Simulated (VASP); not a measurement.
# AgB2 (P6/mmm) in VASP: single point with r2SCAN

Aim: the single point of AgB2 with r2SCAN.

All numbers are computed with VASP 6.6.1; they aren't measurements. Logs are shortened: lines on timing, memory, paths and dates and some standing lists are left out, and cuts for length are marked.

## (1) The cell of the first run

The structure is hexagonal, space group P6/mmm (No. 191). The conventional cell has a = 3.000 Å, b = 3.000 Å, c = 3.240 Å, α = 90.00°, β = 90.00°, γ = 120.00°. Within 3.1 Å of Ag (site symmetry 6/mmm) lie 12 B at 2.37 Å and 6 Ag at 3.00 Å. Within 2.4 Å of B (site symmetry -6m2) lie 3 B at 1.73 Å and 6 Ag at 2.37 Å.

## (2) Single point, r2SCAN

POSCAR reads:

```
AgB2
1.0
    3.0000016405      0.0000000000      0.0000000000
   -1.5000008203      2.5980776321      0.0000000000
    0.0000000000      0.0000000000      3.2400000000
Ag B
1 2
Direct
    0.0000000000      0.0000000000      0.0000000000
    0.3333333333      0.6666666667      0.5000000000
    0.6666666667      0.3333333333      0.5000000000
```

INCAR.step1 reads:

```
ALGO = Normal
EDIFF = 1E-5
ENCUT = 550
GGA = PE
GGA_COMPAT = False
ISMEAR = 0
LASPH = True
LCHARG = False
LREAL = False
LWAVE = True
NBANDS = 16
NELM = 120
PREC = Accurate
SIGMA = 0.1
```

INCAR.step2 reads:

```
ALGO = Normal
EDIFF = 1E-6
ENCUT = 550
GGA_COMPAT = False
ISIF = 2
ISMEAR = 0
ISTART = 1
LASPH = True
LCHARG = False
LMIXTAU = True
LREAL = False
LWAVE = False
METAGGA = R2SCAN
NBANDS = 16
NELM = 120
PREC = Accurate
SIGMA = 0.1
```

KPOINTS reads:

```
k-points
0
Gamma
  9 9 6
```

Potentials or basis: VASP PAW PBE potentials, release 64 (Ag, B).

Launch:

```console
$ cat potpaw_PBE.64/Ag/POTCAR potpaw_PBE.64/B/POTCAR > POTCAR
$ cp INCAR.step1 INCAR
$ mpirun -np 1 vasp_std > vasp.out
$ cp INCAR.step2 INCAR
$ mpirun -np 1 vasp_std > vasp.out
```

OUTCAR:

```text
EDIFF = 1E-6
   ENCUT = 550
   ISIF = 2
   ISMEAR = 0
   ISTART = 1
   LASPH = True
   LREAL = False
   METAGGA = R2SCAN
   NELM = 120
   PREC = Accurate

 ion  position               nearest neighbor table
   1  0.000  0.000  0.000-   2 2.37   3 2.37   2 2.37   3 2.37   3 2.37   3 2.37   2 2.37   2 2.37
                             3 2.37   3 2.37   2 2.37   2 2.37
   2  0.333  0.667  0.500-   3 1.73   3 1.73   3 1.73   1 2.37   1 2.37   1 2.37   1 2.37   1 2.37
                             1 2.37
   3  0.667  0.333  0.500-   2 1.73   2 1.73   2 1.73   1 2.37   1 2.37   1 2.37   1 2.37   1 2.37
                             1 2.37

  LATTYP: Found a hexagonal cell.
 ALAT       =     3.0000016405
 C/A-ratio  =     1.0799994094

  Lattice vectors:

 A1 = (   3.0000016405,   0.0000000000,   0.0000000000)
 A2 = (  -1.5000008203,   2.5980776321,   0.0000000000)
 A3 = (   0.0000000000,   0.0000000000,   3.2400000000)

Analysis of symmetry for initial positions (statically):
=====================================================================
 Subroutine PRICEL returns:
 Original cell was already a primitive cell.

 Routine SETGRP: Setting up the symmetry group for a
 hexagonal supercell.

 Subroutine GETGRP returns: Found 24 space group operations
 (whereof 24 operations were pure point group operations)
 out of a pool of 24 trial point group operations.

The static configuration has the point symmetry D_6h.

Analysis of symmetry for dynamics (positions and initial velocities):
=====================================================================
 Subroutine PRICEL returns:
 Original cell was already a primitive cell.

 Routine SETGRP: Setting up the symmetry group for a
 hexagonal supercell.

 Subroutine GETGRP returns: Found 24 space group operations
 (whereof 24 operations were pure point group operations)
 out of a pool of 24 trial point group operations.

The dynamic configuration has the point symmetry D_6h.

 Subroutine INISYM returns: Found 24 space group operations
 (whereof 24 operations are pure point group operations),
 and found     1 'primitive' translations

----------------------------------------------------------------------------------------

                                     Primitive cell

  volume of cell :      25.2533
[... 89 lines left out ...]
   ENCUT  =  550.0 eV  40.42 Ry    6.36 a.u.   5.74  5.74  6.20*2*pi/ulx,y,z
   NELM   =    120;   NELMIN=  2; NELMDL=  0     # of ELM steps
   EDIFF  = 0.1E-05   stopping-criterion for ELM
   LREAL  =      F    real-space projection
   EDIFFG = 0.1E-04   stopping-criterion for IOM
   NSW    =      0    number of steps for IOM
   IBRION =     -1    ionic relax: 0-MD 1-quasi-New 2-CG
   NFREE  =      0    steps in history (QN), initial steepest desc. (CG)
   ISIF   =      2    stress and relaxation
   ISYM   =      2    0-nonsym 1-usesym 2-fastsym
   POTIM  = 0.5000    time-step for ionic-motion
   TEBEG  =    0.0;   TEEND  =   0.0 temperature during run
   PSTRESS=    0.0 pullay stress
   NELECT =      17.0000    total number of electrons
   NUPDOWN=      -1.0000    fix difference up-down
   EMIN   =  10.00;   EMAX   =-10.00  energy-range for DOS
   EFERMI =   0.00;   METHOD = LEGACY
   ISMEAR =     0;   SIGMA  =   0.10  broadening in eV -4-tet -1-fermi 0-gaus
   EFERMI_NEDOS =   21; number of points for ismear=-14 and -15
   IALGO  =     38    algorithm
   IMIX   =      4    mixing-type and parameters
     AMIX     =   0.40;   BMIX     =  1.00
     AMIX_MAG =   1.60;   BMIX_MAG =  1.00
  volume/ion in A,a.u.               =       8.42        56.81
  Fermi-wavevector in a.u.,A,eV,Ry     =   1.434779  2.711339 28.008817  2.058590
  Thomas-Fermi vector in A             =   2.554150
   LORBIT       =      0    0 simple, 1 ext, 2 COOP (PROOUT), +10 PAW based schemes
   METAGGA = R2SCAN    functional components
   LHFCALC =     F    Hartree Fock is set to
   AEXX    =    0.0000 exact exchange contribution
   IVDW    =     0    specifies the selected vdW correction
   LEPSILON=     F    determine dielectric tensor
   LRPA    =     F    only Hartree local field effects (RPA)
 non-spin polarized calculation
 Gauss-broadening in eV      SIGMA  =   0.10
  energy-cutoff  :      550.00
  volume of cell :       25.25
 maximum number of plane-waves:       750
 NGX is ok and might be reduce to    24

 number of electron      16.9999998 magnetization

 Free energy of the ion-electron system (eV)
  ---------------------------------------------------
  ext. energy  EPLUGINS =         0.00000000
  ---------------------------------------------------
  free energy    TOTEN  =       -33.13149866 eV

  energy without entropy =      -33.12217683  energy(sigma->0) =      -33.12683775

 E-fermi :  10.6461     XC(G=0): -14.2545

 val. band max:       10.6412745709   @ k =   0.4444   0.1111   0.3333
 cond. band min:      10.6620818258   @ k =   0.1111  -0.0000   0.0000
 fundamental gap:      0.0208072549
 Fermi energy:        10.6460612425

 k-point     1 :       0.0000    0.0000    0.0000
  band No.  band energies     occupation
      1      -4.4683      2.00000
      2       3.3357      2.00000
      3       3.7667      2.00000
      4       3.7667      2.00000
      5       5.4068      2.00000
      6       5.4068      2.00000
[... 433 lines left out ...]
      3       2.0377      2.00000
      4       3.7607      2.00000
      5       3.7607      2.00000
      6       6.6096      2.00000
[... 8 lines left out ...]
     15      25.4984      0.00000
     16      25.4984      0.00000

 [... further k-points ...]

------------------------ aborting loop because EDIFF is reached ----------------------------------------

  FORCE on cell =-STRESS in cart. coord.  units (eV):
  Direction    XX          YY          ZZ          XY          YZ          ZX
  --------------------------------------------------------------------------------------
  -------------------------------------------------------------------------------------
  Total        6.5462152      6.5462152     12.4383506     -0.0000000     -0.0000000      0.0000000
  in kB      415.3194167    415.3194168    789.1412567     -0.0000000     -0.0000000      0.0000000
  external PRESSURE =     539.9266967 kB  Pullay stress =       0.0000000 kB

 VOLUME and BASIS-vectors are now :
 -----------------------------------------------------------------------------
  energy-cutoff  :      550.00
  volume of cell :       25.25
      direct lattice vectors                 reciprocal lattice vectors
     3.000001640  0.000000000  0.000000000     0.333333151  0.192449984  0.000000000
    -1.500000820  2.598077632  0.000000000     0.000000000  0.384899969  0.000000000
     0.000000000  0.000000000  3.240000000     0.000000000  0.000000000  0.308641975

 POSITION                                       TOTAL-FORCE (eV/Angst)
 -----------------------------------------------------------------------------------
      0.00000      0.00000      0.00000         0.000000      0.000000     -0.000000
     -0.00000      1.73205      1.62000        -0.000000      0.000000     -0.000000
      1.50000      0.86603      1.62000         0.000000      0.000000      0.000000
 -----------------------------------------------------------------------------------
    total drift:                               -0.000000      0.000000     -0.000000

  FREE ENERGIE OF THE ION-ELECTRON SYSTEM (eV)
  ---------------------------------------------------
  free  energy   TOTEN  =       -33.1314986553 eV

  energy  without entropy=      -33.1221768349  energy(sigma->0) =      -33.12683775
```

OUTCAR.step1:

```text
EDIFF = 1E-5
   ENCUT = 550
   GGA = PE
   ISMEAR = 0
[... 686 lines left out ...]
      0.00000      0.00000      0.00000        -0.000000     -0.000000     -0.000000
     -0.00000      1.73205      1.62000        -0.000000      0.000000     -0.000000
      1.50000      0.86603      1.62000         0.000000     -0.000000      0.000000
 -----------------------------------------------------------------------------------
    total drift:                               -0.000000      0.000000     -0.000000

  FREE ENERGIE OF THE ION-ELECTRON SYSTEM (eV)
  ---------------------------------------------------
  free  energy   TOTEN  =       -13.2515621690 eV

  energy  without entropy=      -13.2408175072  energy(sigma->0) =      -13.24618984
```

OSZICAR.step1:

```text
N       E                     dE             d eps       ncg     rms          rms(c)
DAV:   1     0.713697207431E+02    0.71370E+02   -0.82987E+03  1544   0.104E+03
DAV:   2    -0.158359922283E+02   -0.87206E+02   -0.80129E+02  2040   0.231E+02
DAV:   3    -0.176256593734E+02   -0.17897E+01   -0.17831E+01  1720   0.336E+01
DAV:   4    -0.176305006695E+02   -0.48413E-02   -0.48409E-02  2080   0.185E+00
DAV:   5    -0.176305271278E+02   -0.26458E-04   -0.26459E-04  1712   0.135E-01    0.186E+01
DAV:   6    -0.135871379881E+02    0.40434E+01   -0.79897E+00  1720   0.452E+01    0.169E+01
DAV:   7    -0.133227561432E+02    0.26438E+00   -0.15077E+00  1664   0.136E+01    0.805E+00
DAV:   8    -0.132538676087E+02    0.68889E-01   -0.11064E-01  1800   0.282E+00    0.189E+00
DAV:   9    -0.132527430447E+02    0.11246E-02   -0.55586E-03  1792   0.618E-01    0.378E-01
DAV:  10    -0.132515583006E+02    0.11847E-02   -0.21931E-03  1744   0.427E-01    0.434E-02
DAV:  11    -0.132515621690E+02   -0.38684E-05   -0.52212E-05  1760   0.555E-02
   1 F= -.13251562E+02 E0= -.13246190E+02  d E =-.107447E-01
```

Wall time 53 s (1 thread of Intel Xeon (Emerald Rapids), shared host); peak memory 0.16 GiB.

What came out:

- Free energy: -33.1315 eV
- Pressure: 54.0 GPa
- Band gap on the k mesh: zero (an odd number of electrons rules out a gap without spin polarisation)

Stress tensor (GPa, compression positive):
```
41.53  0.00  0.00
 0.00 41.53  0.00
 0.00  0.00 78.91
```

Levels at points of the mesh, in eV from the Fermi level:
| k point | band 5 | band 6 | band 7 | band 8 | band 9 | band 10 | band 11 | band 12 |
| --- | --- | --- | --- | --- | --- | --- | --- | --- |
| (0.00, 0.00, 0.00) | -5.24 | -5.24 | -3.30 | 1.13 | 1.13 | 5.93 | 5.93 | 6.12 |
| (0.00, 0.00, 0.50) | -6.01 | -6.01 | -4.96 | -0.25 | -0.25 | 7.39 | 9.54 | 9.54 |

Caveat: the stress differs along the axes, from 42 to 79 GPa; the PAW data sets were made with another functional, which shifts forces and pressure a little; an odd number of electrons without spin polarisation forces a metal; a magnetic or distorted state may lie lower.

The gap in the log of VASP goes by the Fermi energy; the results here count the filled bands.